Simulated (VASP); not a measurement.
# Ni3O (Pm-3m) in VASP: a series of runs

Runs on Ni3O. Level: PBE. Tasks: single point, relaxation of cell and atoms.

Program: VASP 6.6.1. These are calculated values, not measurements. Logs are shortened: lines on timing, memory, paths and dates and some standing lists are left out, and cuts for length are marked.

## 1. The cell of the first run

It takes space group Pm-3m (No. 221, cubic). Conventional cell: a = 3.299 Å, b = 3.299 Å, c = 3.299 Å, α = 90.00°, β = 90.00°, γ = 90.00°. Ni (site symmetry 4/mmm) has 8 Ni at 2.33 Å and 4 O at 2.33 Å within 3.1 Å. Within 3.1 Å of O (site symmetry m-3m) lie 12 Ni at 2.33 Å.

## 2. Single point, PBE, collinear spin, ferromagnetic start

Contents of INCAR:

```
SYSTEM = Ni3O
PREC     = Accurate       ! precision mode
ENCUT    = 520            ! plane-wave cutoff, eV
EDIFF    = 1E-6           ! SCF threshold, eV
ISMEAR   = 0              ! smearing method
SIGMA    = 0.1            ! smearing width, eV
LREAL    = .FALSE.        ! projectors in reciprocal space
LASPH    = .TRUE.         ! aspherical terms in the spheres
NELM     = 150            ! most SCF steps
ALGO     = Normal         ! electronic algorithm
ISIF     = 2              ! what is computed and relaxed
LWAVE    = .FALSE.        ! write WAVECAR
LCHARG   = .TRUE.         ! write CHGCAR
ISPIN    = 2              ! spin polarisation
MAGMOM   = 2 2 2 0        ! initial moments
LORBIT   = 11             ! projections on sites
LMAXMIX  = 4              ! l up to which the mixer works
GGA      = PE             ! functional
LELF     = .TRUE.         ! ELF
LVHAR    = .TRUE.       
NBANDS   = 30             ! bands
```

Contents of KPOINTS:

```
Automatic mesh
0
G
  6 6 6
  0 0 0
```

Contents of POSCAR:

```
Ni3O
1.0
    3.2987345458      0.0000000000      0.0000000000
    0.0000000000      3.2987345458      0.0000000000
    0.0000000000      0.0000000000      3.2987345458
Ni O
3 1
Direct
    0.0000000000      0.5000000000      0.5000000000
    0.5000000000      0.0000000000      0.5000000000
    0.5000000000      0.5000000000      0.0000000000
    0.0000000000      0.0000000000      0.0000000000
```

Potentials or basis: VASP PAW PBE potentials, release 64 (Ni, O).

The run is started by

```
$ cat potpaw_PBE.64/Ni/POTCAR potpaw_PBE.64/O/POTCAR > POTCAR
$ mpirun -np 1 vasp_std > vasp.out
```

OUTCAR:

```text
SYSTEM = Ni3O
   PREC = Accurate
   ENCUT = 520
   EDIFF = 1E-6
   ISMEAR = 0
   LREAL = .FALSE.
   LASPH = .TRUE.
   NELM = 150
   ISIF = 2
   ISPIN = 2
   LORBIT = 11
   GGA = PE

 ion  position               nearest neighbor table
   1  0.000  0.500  0.500-   2 2.33   3 2.33   4 2.33   3 2.33   4 2.33   2 2.33   4 2.33   4 2.33
                             2 2.33   3 2.33   3 2.33   2 2.33
   2  0.500  0.000  0.500-   1 2.33   3 2.33   4 2.33   3 2.33   4 2.33   1 2.33   3 2.33   3 2.33
                             1 2.33   4 2.33   4 2.33   1 2.33
   3  0.500  0.500  0.000-   1 2.33   2 2.33   4 2.33   1 2.33   2 2.33   2 2.33   4 2.33   2 2.33
                             1 2.33   4 2.33   1 2.33   4 2.33
   4  0.000  0.000  0.000-   1 2.33   2 2.33   3 2.33   1 2.33   2 2.33   1 2.33   3 2.33   1 2.33
                             2 2.33   3 2.33   2 2.33   3 2.33

  LATTYP: Found a simple cubic cell.
 ALAT       =     3.2987345458

  Lattice vectors:

 A1 = (   3.2987345458,   0.0000000000,   0.0000000000)
 A2 = (   0.0000000000,   3.2987345458,   0.0000000000)
 A3 = (   0.0000000000,   0.0000000000,   3.2987345458)

Analysis of symmetry for initial positions (statically):
=====================================================================
 Subroutine PRICEL returns:
 Original cell was already a primitive cell.

 Routine SETGRP: Setting up the symmetry group for a
 simple cubic supercell.

 Subroutine GETGRP returns: Found 48 space group operations
 (whereof 48 operations were pure point group operations)
 out of a pool of 48 trial point group operations.

The static configuration has the point symmetry O_h .

Analysis of symmetry for dynamics (positions and initial velocities):
=====================================================================
 Subroutine PRICEL returns:
 Original cell was already a primitive cell.

 Routine SETGRP: Setting up the symmetry group for a
 simple cubic supercell.

 Subroutine GETGRP returns: Found 48 space group operations
 (whereof 48 operations were pure point group operations)
 out of a pool of 48 trial point group operations.

The dynamic configuration has the point symmetry O_h .

Analysis of structural, dynamic, and magnetic symmetry:
=====================================================================
 Subroutine PRICEL returns:
 Original cell was already a primitive cell.

 Routine SETGRP: Setting up the symmetry group for a
 simple cubic supercell.

 Subroutine GETGRP returns: Found 48 space group operations
 (whereof 48 operations were pure point group operations)
 out of a pool of 48 trial point group operations.

The overall configuration has the point symmetry O_h .

 Subroutine INISYM returns: Found 48 space group operations
 (whereof 48 operations are pure point group operations),
 and found     1 'primitive' translations

----------------------------------------------------------------------------------------

                                     Primitive cell

  volume of cell :      35.8957

  direct lattice vectors                    reciprocal lattice vectors
     3.298734546  0.000000000  0.000000000     0.303146551  0.000000000  0.000000000
     0.000000000  3.298734546  0.000000000     0.000000000  0.303146551  0.000000000
     0.000000000  0.000000000  3.298734546     0.000000000  0.000000000  0.303146551

  length of vectors
     3.298734546  3.298734546  3.298734546     0.303146551  0.303146551  0.303146551

  position of ions in fractional coordinates (direct lattice)
     0.000000000  0.500000000  0.500000000
     0.500000000  0.000000000  0.500000000
     0.500000000  0.500000000  0.000000000
     0.000000000  0.000000000  0.000000000

  ion indices of the primitive-cell ions
   primitive index   ion index
                 1           1
                 2           2
                 3           3
                 4           4

----------------------------------------------------------------------------------------

 KPOINTS: Automatic mesh

Automatic generation of k-mesh.
 Grid dimensions read from file:
 generate k-points for:    6    6    6

 Generating k-lattice:

  Cartesian coordinates                     Fractional coordinates (reciprocal lattice)
     0.050524425  0.000000000  0.000000000     0.166666667  0.000000000  0.000000000
     0.000000000  0.050524425  0.000000000     0.000000000  0.166666667  0.000000000
     0.000000000  0.000000000  0.050524425     0.000000000  0.000000000  0.166666667

  Length of vectors
     0.050524425  0.050524425  0.050524425

  Shift w.r.t. Gamma in fractional coordinates (k-lattice)
     0.000000000  0.000000000  0.000000000

 Subroutine IBZKPT returns following result:
 ===========================================

 Found     20 irreducible k-points:

 Following reciprocal coordinates:
            Coordinates               Weight
  0.000000  0.000000  0.000000      1.000000
  0.166667  0.000000  0.000000      6.000000
  0.333333  0.000000  0.000000      6.000000
  0.500000  0.000000  0.000000      3.000000
  0.166667  0.166667  0.000000     12.000000
  0.333333  0.166667  0.000000     24.000000
[... 12 lines left out ...]
  0.500000  0.500000  0.333333      6.000000
  0.500000  0.500000  0.500000      1.000000
   k-points           NKPTS =     20   k-points in BZ     NKDIM =     20   number of bands    NBANDS=     30
   number of dos      NEDOS =    301   number of ions     NIONS =      4
   total plane-waves  NPLWV =  21952
   dimension x,y,z NGX =    28 NGY =   28 NGZ =   28
   dimension x,y,z NGXF=    56 NGYF=   56 NGZF=   56
   ions per type =               3   1
   NGX,Y,Z   is equivalent  to a cutoff of  14.11, 14.11, 14.11 a.u.
   NGXF,Y,Z  is equivalent  to a cutoff of  28.22, 28.22, 28.22 a.u.
 SYSTEM =  Ni3O
   PREC   = accura    normal or accurate (medium, high low for compatibility)
   ISTART =      0    job   : 0-new  1-cont  2-samecut
   ICHARG =      2    charge: 1-file 2-atom 10-const
   ISPIN  =      2    spin polarized calculation?
   LNONCOLLINEAR =      F non collinear calculations
   LSORBIT =      F    spin-orbit coupling
   LASPH  =      T    aspherical Exc in radial PAW
   ENCUT  =  520.0 eV  38.22 Ry    6.18 a.u.   6.13  6.13  6.13*2*pi/ulx,y,z
   NELM   =    150;   NELMIN=  2; NELMDL= -5     # of ELM steps
   EDIFF  = 0.1E-05   stopping-criterion for ELM
   LREAL  =      F    real-space projection
   EDIFFG = 0.1E-04   stopping-criterion for IOM
   NSW    =      0    number of steps for IOM
   IBRION =     -1    ionic relax: 0-MD 1-quasi-New 2-CG
   NFREE  =      0    steps in history (QN), initial steepest desc. (CG)
   ISIF   =      2    stress and relaxation
   ISYM   =      2    0-nonsym 1-usesym 2-fastsym
   POTIM  = 0.5000    time-step for ionic-motion
   TEBEG  =    0.0;   TEEND  =   0.0 temperature during run
   PSTRESS=    0.0 pullay stress
   NELECT =      36.0000    total number of electrons
   NUPDOWN=      -1.0000    fix difference up-down
   EMIN   =  10.00;   EMAX   =-10.00  energy-range for DOS
   EFERMI =   0.00;   METHOD = LEGACY
   ISMEAR =     0;   SIGMA  =   0.10  broadening in eV -4-tet -1-fermi 0-gaus
   EFERMI_NEDOS =   21; number of points for ismear=-14 and -15
   IALGO  =     38    algorithm
   IMIX   =      4    mixing-type and parameters
     AMIX     =   0.40;   BMIX     =  1.00
     AMIX_MAG =   1.60;   BMIX_MAG =  1.00
  volume/ion in A,a.u.               =       8.97        60.56
  Fermi-wavevector in a.u.,A,eV,Ry     =   1.638683  3.096662 36.535482  2.685282
  Thomas-Fermi vector in A             =   2.729615
   LORBIT       =     11    0 simple, 1 ext, 2 COOP (PROOUT), +10 PAW based schemes
   GGA     = PE    functional components
   LHFCALC =     F    Hartree Fock is set to
   AEXX    =    0.0000 exact exchange contribution
   IVDW    =     0    specifies the selected vdW correction
   LEPSILON=     F    determine dielectric tensor
   LRPA    =     F    only Hartree local field effects (RPA)
 spin polarized calculation
 Gauss-broadening in eV      SIGMA  =   0.10
  energy-cutoff  :      520.00
  volume of cell :       35.90
 maximum number of plane-waves:       992
 NGX is ok and might be reduce to    28

 number of electron      35.9999981 magnetization       2.6594917

 Free energy of the ion-electron system (eV)
  ---------------------------------------------------
  ext. energy  EPLUGINS =         0.00000000
  ---------------------------------------------------
  free energy    TOTEN  =       -18.91947241 eV

  energy without entropy =      -18.88774916  energy(sigma->0) =      -18.90361079

 E-fermi :  10.4146     XC(G=0): -13.6824

 val. band max:       10.4073484195   @ k =   0.3333   0.1667   0.0000
 cond. band min:      10.4149046925   @ k =   0.5000   0.5000   0.1667
 fundamental gap:      0.0075562730
 Fermi energy:        10.4146374277

 spin component 1

 k-point     1 :       0.0000    0.0000    0.0000
  band No.  band energies     occupation
      1      -9.7052      1.00000
      2       3.0632      1.00000
      3       5.3856      1.00000
      4       5.3856      1.00000
      5       5.3856      1.00000
      6       6.0176      1.00000
[... 649 lines left out ...]
     29      35.8448      0.00000
     30      35.8448      0.00000
 Fermi energy:        10.4146374277

 spin component 2

 k-point     1 :       0.0000    0.0000    0.0000
  band No.  band energies     occupation
      1      -9.3364      1.00000
      2       3.2240      1.00000
      3       5.7240      1.00000
      4       5.7240      1.00000
      5       5.7240      1.00000
      6       6.7864      1.00000
[... 649 lines left out ...]
     29      35.7312      0.00000
     30      35.7312      0.00000

------------------------ aborting loop because EDIFF is reached ----------------------------------------

  FORCE on cell =-STRESS in cart. coord.  units (eV):
  Direction    XX          YY          ZZ          XY          YZ          ZX
  --------------------------------------------------------------------------------------
  -------------------------------------------------------------------------------------
  Total        8.7162848      8.7162848      8.7162848      0.0000000      0.0000000     -0.0000000
  in kB      389.0450445    389.0450445    389.0450445      0.0000000      0.0000000     -0.0000000
  external PRESSURE =     389.0450445 kB  Pullay stress =       0.0000000 kB

 VOLUME and BASIS-vectors are now :
 -----------------------------------------------------------------------------
  energy-cutoff  :      520.00
  volume of cell :       35.90
      direct lattice vectors                 reciprocal lattice vectors
     3.298734546  0.000000000  0.000000000     0.303146551  0.000000000  0.000000000
     0.000000000  3.298734546  0.000000000     0.000000000  0.303146551  0.000000000
     0.000000000  0.000000000  3.298734546     0.000000000  0.000000000  0.303146551

 POSITION                                       TOTAL-FORCE (eV/Angst)
 -----------------------------------------------------------------------------------
      0.00000      1.64937      1.64937         0.000000      0.000000      0.000000
      1.64937      0.00000      1.64937         0.000000      0.000000      0.000000
      1.64937      1.64937      0.00000         0.000000      0.000000      0.000000
      0.00000      0.00000      0.00000         0.000000      0.000000      0.000000
 -----------------------------------------------------------------------------------
    total drift:                                0.000000      0.000000      0.000000

  FREE ENERGIE OF THE ION-ELECTRON SYSTEM (eV)
  ---------------------------------------------------
  free  energy   TOTEN  =       -18.9194724085 eV

  energy  without entropy=      -18.8877491638  energy(sigma->0) =      -18.90361079

 total charge

# of ion       s       p       d       tot
------------------------------------------
    1        0.495   0.506   8.457   9.458
    2        0.495   0.506   8.457   9.458
    3        0.495   0.506   8.457   9.458
    4        1.636   3.184   0.000   4.820
--------------------------------------------------
tot          3.120   4.704  25.370  33.194

 magnetization (x)

# of ion       s       p       d       tot
------------------------------------------
    1       -0.013  -0.018   0.832   0.801
    2       -0.013  -0.018   0.832   0.801
    3       -0.013  -0.018   0.832   0.801
    4       -0.001   0.235   0.000   0.234
--------------------------------------------------
tot         -0.040   0.181   2.495   2.637
```

Run time: 35 s. Hardware: 1 thread of Intel Xeon 8481C, shared host; peak memory 0.19 GiB.

What came out:

```yaml
Free_energy: -18.9195 eV
Pressure: 38.9 GPa
Net_moment: 2.66 μB per cell
Site_moments: Ni +0.80; O +0.23 μB
Valence_electrons_inside_the_program's_atomic_spheres: Ni 9.46; O 4.82
```

Caveat: the cell stands under pressure.

(Part 1 of 2 ends here.)
